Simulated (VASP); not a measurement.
# Rh (Fm-3m) in VASP: further runs

Rh is run at these levels: PBE; tasks: electric field gradients.

All numbers are computed with VASP 6.6.1; they aren't measurements. Logs are shortened: lines on timing, memory, paths and dates and some standing lists are left out, and cuts for length are marked.

## Step 1: The cell of the first run

The structure is cubic, space group Fm-3m (No. 225). Conventional cell: a = 3.779 Å, b = 3.779 Å, c = 3.779 Å, α = 90.00°, β = 90.00°, γ = 90.00°. Rh (site symmetry m-3m) has 12 Rh at 2.67 Å within 3.5 Å.

## Step 2: Electric field gradients, PBE (volume scaled by 0.96)

INCAR

```
PREC = Accurate ; ENCUT = 520
EDIFF = 1E-8 ; ISMEAR = -1
SIGMA = 0.05 ; LREAL = False
LASPH = True ; NELM = 60
ALGO = Normal ; ISIF = 2
LWAVE = False ; LCHARG = False
GGA = PE ; LEFG = True
NBANDS = 14
```

KPOINTS

```
Automatic mesh
0
Gamma
  16 16 16
```

POSCAR

```
Rh
1.0
    0.0000000000      1.8894027281      1.8894027281
    1.8894027281      0.0000000000      1.8894027281
    1.8894027281      1.8894027281      0.0000000000
Rh
1
Direct
    0.0000000000      0.0000000000      0.0000000000
```

Potentials or basis: VASP PAW PBE potentials, release 64 (Rh_pv).

Launch:

```sh
$ cat potpaw_PBE.64/Rh_pv/POTCAR > POTCAR
$ mpirun -np 1 vasp_std > vasp.out
```

OUTCAR:

```text
PREC = Accurate
   ENCUT = 520
   EDIFF = 1E-8
   ISMEAR = -1
   LREAL = False
   LASPH = True
   NELM = 60
   ISIF = 2
   GGA = PE

 ion  position               nearest neighbor table
   1  0.000  0.000  0.000-

  LATTYP: Found a face centered cubic cell.
 ALAT       =     3.7788054562

  Lattice vectors:

 A1 = (   0.0000000000,   1.8894027281,   1.8894027281)
 A2 = (   1.8894027281,   0.0000000000,   1.8894027281)
 A3 = (   1.8894027281,   1.8894027281,   0.0000000000)

Analysis of symmetry for initial positions (statically):
=====================================================================
 Subroutine PRICEL returns:
 Original cell was already a primitive cell.

 Routine SETGRP: Setting up the symmetry group for a
 face centered cubic supercell.

 Subroutine GETGRP returns: Found 48 space group operations
 (whereof 48 operations were pure point group operations)
 out of a pool of 48 trial point group operations.

The static configuration has the point symmetry O_h .

Analysis of symmetry for dynamics (positions and initial velocities):
=====================================================================
 Subroutine PRICEL returns:
 Original cell was already a primitive cell.

 Routine SETGRP: Setting up the symmetry group for a
 face centered cubic supercell.

 Subroutine GETGRP returns: Found 48 space group operations
 (whereof 48 operations were pure point group operations)
 out of a pool of 48 trial point group operations.

The dynamic configuration has the point symmetry O_h .

 Subroutine INISYM returns: Found 48 space group operations
 (whereof 48 operations are pure point group operations),
 and found     1 'primitive' translations

----------------------------------------------------------------------------------------

                                     Primitive cell

  volume of cell :      13.4897

  direct lattice vectors                    reciprocal lattice vectors
     0.000000000  1.889402728  1.889402728    -0.264633893  0.264633893  0.264633893
     1.889402728  0.000000000  1.889402728     0.264633893 -0.264633893  0.264633893
     1.889402728  1.889402728  0.000000000     0.264633893  0.264633893 -0.264633893

  length of vectors
     2.672018963  2.672018963  2.672018963     0.458359349  0.458359349  0.458359349

  position of ions in fractional coordinates (direct lattice)
     0.000000000  0.000000000  0.000000000

  ion indices of the primitive-cell ions
   primitive index   ion index
                 1           1

----------------------------------------------------------------------------------------

 KPOINTS: Automatic mesh

Automatic generation of k-mesh.
 Grid dimensions read from file:
 generate k-points for:   16   16   16

 Generating k-lattice:

  Cartesian coordinates                     Fractional coordinates (reciprocal lattice)
    -0.016539618  0.016539618  0.016539618     0.062500000  0.000000000  0.000000000
     0.016539618 -0.016539618  0.016539618     0.000000000  0.062500000  0.000000000
     0.016539618  0.016539618 -0.016539618     0.000000000  0.000000000  0.062500000

  Length of vectors
     0.028647459  0.028647459  0.028647459

  Shift w.r.t. Gamma in fractional coordinates (k-lattice)
     0.000000000  0.000000000  0.000000000

 Subroutine IBZKPT returns following result:
 ===========================================

 Found    145 irreducible k-points:

 Following reciprocal coordinates:
            Coordinates               Weight
  0.000000  0.000000  0.000000      1.000000
  0.062500  0.000000  0.000000      8.000000
  0.125000  0.000000  0.000000      8.000000
  0.187500  0.000000  0.000000      8.000000
  0.250000  0.000000  0.000000      8.000000
  0.312500  0.000000  0.000000      8.000000
[... 16 lines left out ...]
 -0.125000  0.062500  0.000000     24.000000
 -0.062500  0.062500  0.000000     12.000000
 [... further k-points ...]
   k-points           NKPTS =    145   k-points in BZ     NKDIM =    145   number of bands    NBANDS=     14
   number of dos      NEDOS =    301   number of ions     NIONS =      1
   total plane-waves  NPLWV =   8000
   dimension x,y,z NGX =    20 NGY =   20 NGZ =   20
   dimension x,y,z NGXF=    40 NGYF=   40 NGZF=   40
   ions per type =               1
   NGX,Y,Z   is equivalent  to a cutoff of  12.44, 12.44, 12.44 a.u.
   NGXF,Y,Z  is equivalent  to a cutoff of  24.89, 24.89, 24.89 a.u.
 SYSTEM =  unknown system
   PREC   = accura    normal or accurate (medium, high low for compatibility)
   ISTART =      0    job   : 0-new  1-cont  2-samecut
   ICHARG =      2    charge: 1-file 2-atom 10-const
   ISPIN  =      1    spin polarized calculation?
   LNONCOLLINEAR =      F non collinear calculations
   LSORBIT =      F    spin-orbit coupling
   LASPH  =      T    aspherical Exc in radial PAW
   ENCUT  =  520.0 eV  38.22 Ry    6.18 a.u.   4.97  4.97  4.97*2*pi/ulx,y,z
   NELM   =     60;   NELMIN=  2; NELMDL= -5     # of ELM steps
   EDIFF  = 0.1E-07   stopping-criterion for ELM
   LREAL  =      F    real-space projection
   EDIFFG = 0.1E-06   stopping-criterion for IOM
   NSW    =      0    number of steps for IOM
   IBRION =     -1    ionic relax: 0-MD 1-quasi-New 2-CG
   NFREE  =      0    steps in history (QN), initial steepest desc. (CG)
   ISIF   =      2    stress and relaxation
   ISYM   =      2    0-nonsym 1-usesym 2-fastsym
   POTIM  = 0.5000    time-step for ionic-motion
   TEBEG  =    0.0;   TEEND  =   0.0 temperature during run
   PSTRESS=    0.0 pullay stress
   NELECT =      15.0000    total number of electrons
   NUPDOWN=      -1.0000    fix difference up-down
   EMIN   =  10.00;   EMAX   =-10.00  energy-range for DOS
   EFERMI =   0.00;   METHOD = LEGACY
   ISMEAR =    -1;   SIGMA  =   0.05  broadening in eV -4-tet -1-fermi 0-gaus
   EFERMI_NEDOS =   21; number of points for ismear=-14 and -15
   IALGO  =     38    algorithm
   IMIX   =      4    mixing-type and parameters
     AMIX     =   0.40;   BMIX     =  1.00
     AMIX_MAG =   1.60;   BMIX_MAG =  1.00
  volume/ion in A,a.u.               =      13.49        91.03
  Fermi-wavevector in a.u.,A,eV,Ry     =   1.696045  3.205060 39.138094  2.876569
  Thomas-Fermi vector in A             =   2.776979
   LORBIT       =      0    0 simple, 1 ext, 2 COOP (PROOUT), +10 PAW based schemes
   GGA     = PE    functional components
   LHFCALC =     F    Hartree Fock is set to
   AEXX    =    0.0000 exact exchange contribution
   IVDW    =     0    specifies the selected vdW correction
   LEPSILON=     F    determine dielectric tensor
   LRPA    =     F    only Hartree local field effects (RPA)
 non-spin polarized calculation
  energy-cutoff  :      520.00
  volume of cell :       13.49
 maximum number of plane-waves:       380
   NGX =  9   NGY =  9   NGZ =  9

 number of electron      15.0000006 magnetization

 Free energy of the ion-electron system (eV)
  ---------------------------------------------------
  ext. energy  EPLUGINS =         0.00000000
  ---------------------------------------------------
  free energy    TOTEN  =        -7.24394444 eV

  energy without entropy =       -7.23224943  energy(sigma->0) =       -7.23809693

 E-fermi :  12.2472     XC(G=0): -14.1543

 val. band max:       12.2442710591   @ k =  -0.3750   0.2500   0.0000
 cond. band min:      12.2496053290   @ k =  -0.3750   0.0625   0.0000
 fundamental gap:      0.0053342699
 Fermi energy:        12.2472120957

 k-point     1 :       0.0000    0.0000    0.0000
  band No.  band energies     occupation
      1     -34.1531      2.00000
      2     -34.1531      2.00000
      3     -34.1531      2.00000
      4       4.1569      2.00000
      5       9.0887      2.00000
      6       9.0887      2.00000
      7       9.0887      2.00000
      8      11.2388      2.00000
      9      11.2388      2.00000
     10      28.2372      0.00000
     11      32.7367      0.00000
     12      33.8073      0.00000
     13      33.8073      0.00000
     14      33.8073      0.00000

 k-point     2 :       0.0625    0.0000    0.0000
  band No.  band energies     occupation
      1     -34.1840      2.00000
      2     -34.1573      2.00000
      3     -34.1573      2.00000
      4       4.3173      2.00000
      5       9.0167      2.00000
      6       9.1518      2.00000
      7       9.1518      2.00000
      8      11.2030      2.00000
      9      11.2030      2.00000
     10      28.4738      0.00000
     11      32.7331      0.00000
     12      32.9461      0.00000
     13      34.0450      0.00000
     14      34.0450      0.00000

 k-point     3 :       0.1250    0.0000    0.0000
  band No.  band energies     occupation
      1     -34.2714      2.00000
      2     -34.1691      2.00000
      3     -34.1691      2.00000
      4       4.7702      2.00000
      5       8.8476      2.00000
      6       9.3093      2.00000
      7       9.3093      2.00000
      8      11.1350      2.00000
      9      11.1350      2.00000
     10      29.0863      0.00000
     11      31.2406      0.00000
     12      32.7378      0.00000
     13      34.7294      0.00000
     14      34.7294      0.00000
[... 324 lines left out ...]
 k-point    23 :      -0.1250    0.0625    0.0000
  band No.  band energies     occupation
      1     -34.3232      2.00000
      2     -34.1984      2.00000
      3     -34.1687      2.00000
      4       5.1030      2.00000
      5       8.6845      2.00000
      6       9.4228      2.00000
      7       9.4545      2.00000
      8      10.8809      2.00000
      9      11.3451      2.00000
     10      29.4934      0.00000
     11      30.6118      0.00000
     12      32.7375      0.00000
     13      34.1926      0.00000
     14      35.7155      0.00000

 k-point    24 :      -0.0625    0.0625    0.0000
  band No.  band energies     occupation
      1     -34.2272      2.00000
      2     -34.1755      2.00000
      3     -34.1589      2.00000
      4       4.5766      2.00000
      5       8.8821      2.00000
      6       9.2384      2.00000
      7       9.2878      2.00000
      8      11.0449      2.00000
      9      11.2642      2.00000
     10      28.8424      0.00000
     11      32.1084      0.00000
     12      32.7393      0.00000
     13      33.8817      0.00000
     14      34.6821      0.00000

 [... further k-points ...]

------------------------ aborting loop because EDIFF is reached ----------------------------------------

  FORCE on cell =-STRESS in cart. coord.  units (eV):
  Direction    XX          YY          ZZ          XY          YZ          ZX
  --------------------------------------------------------------------------------------
  -------------------------------------------------------------------------------------
  Total        0.9844237      0.9844237      0.9844237     -0.0000000     -0.0000000     -0.0000000
  in kB      116.9200652    116.9200652    116.9200652     -0.0000000     -0.0000000     -0.0000000
  external PRESSURE =     116.9200652 kB  Pullay stress =       0.0000000 kB

 VOLUME and BASIS-vectors are now :
 -----------------------------------------------------------------------------
  energy-cutoff  :      520.00
  volume of cell :       13.49
      direct lattice vectors                 reciprocal lattice vectors
     0.000000000  1.889402728  1.889402728    -0.264633893  0.264633893  0.264633893
     1.889402728  0.000000000  1.889402728     0.264633893 -0.264633893  0.264633893
     1.889402728  1.889402728  0.000000000     0.264633893  0.264633893 -0.264633893

 POSITION                                       TOTAL-FORCE (eV/Angst)
 -----------------------------------------------------------------------------------
      0.00000      0.00000      0.00000         0.000000      0.000000      0.000000
 -----------------------------------------------------------------------------------
    total drift:                                0.000000     -0.000000     -0.000000

  FREE ENERGIE OF THE ION-ELECTRON SYSTEM (eV)
  ---------------------------------------------------
  free  energy   TOTEN  =        -7.2439444368 eV

  energy  without entropy=       -7.2322494279  energy(sigma->0) =       -7.23809693

 Electric field gradients (V/A^2)
---------------------------------------------------------------------
 ion       V_xx      V_yy      V_zz      V_xy      V_xz      V_yz
---------------------------------------------------------------------
   1       0.000     0.000    -0.000     0.001     0.001     0.001
---------------------------------------------------------------------

 Electric field gradients after diagonalization (V/A^2)
 (convention: |V_zz| > |V_xx| > |V_yy|)
----------------------------------------------------------------------
 ion       V_xx      V_yy      V_zz     asymmetry (V_yy - V_xx)/ V_zz
----------------------------------------------------------------------
   1      -0.001    -0.001     0.002       0.000
----------------------------------------------------------------------

           NMR quadrupolar parameters

 Cq : quadrupolar parameter    Cq=e*Q*V_zz/h
 eta: asymmetry parameters     (V_yy - V_xx)/ V_zz
 Q  : nuclear electric quadrupole moment in mb (millibarn)
----------------------------------------------------------------------
 ion       Cq(MHz)       eta       Q (mb)
----------------------------------------------------------------------
   1       0.000       0.000       1.000
----------------------------------------------------------------------
```

Wall time 19 s (1 thread of Intel Xeon Platinum 8259CL at 2.50GHz (Skylake/Cascade Lake), shared host); peak memory 0.14 GiB.

What came out:

| Quantity | Value |
| --- | --- |
| Free energy | -7.2439 eV |
| Pressure | 11.7 GPa |

Caveat: without QUAD_EFG the Cq values of the log hold for a quadrupole moment of 1 mb, not for the nuclei.

## Step 3: Electric field gradients, PBE (volume scaled by 0.96)

INCAR

```
SYSTEM = Rh
  PREC = Accurate
  ENCUT = 520
  EDIFF = 1E-8
  ISMEAR = -1
  SIGMA = 0.05
  LREAL = .FALSE.
  LASPH = .TRUE.
  NELM = 60
  ALGO = Normal
  ISIF = 2
  LWAVE = .FALSE.
  LCHARG = .FALSE.
  GGA = PE
  LEFG = .TRUE.
  NBANDS = 14
```

KPOINTS

```
Automatic mesh
0
G
  16 16 16
  0 0 0
```

POSCAR is that of step 2.

Potentials or basis: VASP PAW PBE potentials, release 64 (Rh_pv).

Launch:

```sh
$ cat potpaw_PBE.64/Rh_pv/POTCAR > POTCAR
$ mpirun -np 1 vasp_std > vasp.out
```

OUTCAR:

```text
SYSTEM = Rh
   PREC = Accurate
   ENCUT = 520
   EDIFF = 1E-8
   ISMEAR = -1
   LREAL = .FALSE.
   LASPH = .TRUE.
   NELM = 60
   ISIF = 2
   GGA = PE

 ion  position               nearest neighbor table
   1  0.000  0.000  0.000-

  LATTYP: Found a face centered cubic cell.
 ALAT       =     3.7788054562

  Lattice vectors:

 A1 = (   0.0000000000,   1.8894027281,   1.8894027281)
 A2 = (   1.8894027281,   0.0000000000,   1.8894027281)
 A3 = (   1.8894027281,   1.8894027281,   0.0000000000)

[... 611 lines left out ...]
    total drift:                                0.000000     -0.000000     -0.000000

  FREE ENERGIE OF THE ION-ELECTRON SYSTEM (eV)
  ---------------------------------------------------
  free  energy   TOTEN  =        -7.2439444368 eV

  energy  without entropy=       -7.2322494279  energy(sigma->0) =       -7.23809693

 Electric field gradients (V/A^2)
---------------------------------------------------------------------
 ion       V_xx      V_yy      V_zz      V_xy      V_xz      V_yz
---------------------------------------------------------------------
   1       0.000     0.000    -0.000     0.001     0.001     0.001
---------------------------------------------------------------------

 Electric field gradients after diagonalization (V/A^2)
 (convention: |V_zz| > |V_xx| > |V_yy|)
----------------------------------------------------------------------
 ion       V_xx      V_yy      V_zz     asymmetry (V_yy - V_xx)/ V_zz
----------------------------------------------------------------------
   1      -0.001    -0.001     0.002       0.000
----------------------------------------------------------------------

           NMR quadrupolar parameters

 Cq : quadrupolar parameter    Cq=e*Q*V_zz/h
 eta: asymmetry parameters     (V_yy - V_xx)/ V_zz
 Q  : nuclear electric quadrupole moment in mb (millibarn)
----------------------------------------------------------------------
 ion       Cq(MHz)       eta       Q (mb)
----------------------------------------------------------------------
   1       0.000       0.000       1.000
----------------------------------------------------------------------
```

Run time: 20 s. Hardware: 1 thread of Intel Xeon Platinum 8259CL at 2.50GHz (Skylake/Cascade Lake), shared host; peak memory 0.14 GiB.

Results:

```yaml
Free_energy: -7.2439 eV
Pressure: 11.7 GPa
```

Caveat: without QUAD_EFG the Cq values of the log hold for a quadrupole moment of 1 mb, not for the nuclei.

(Continued in part 2 of 2.)
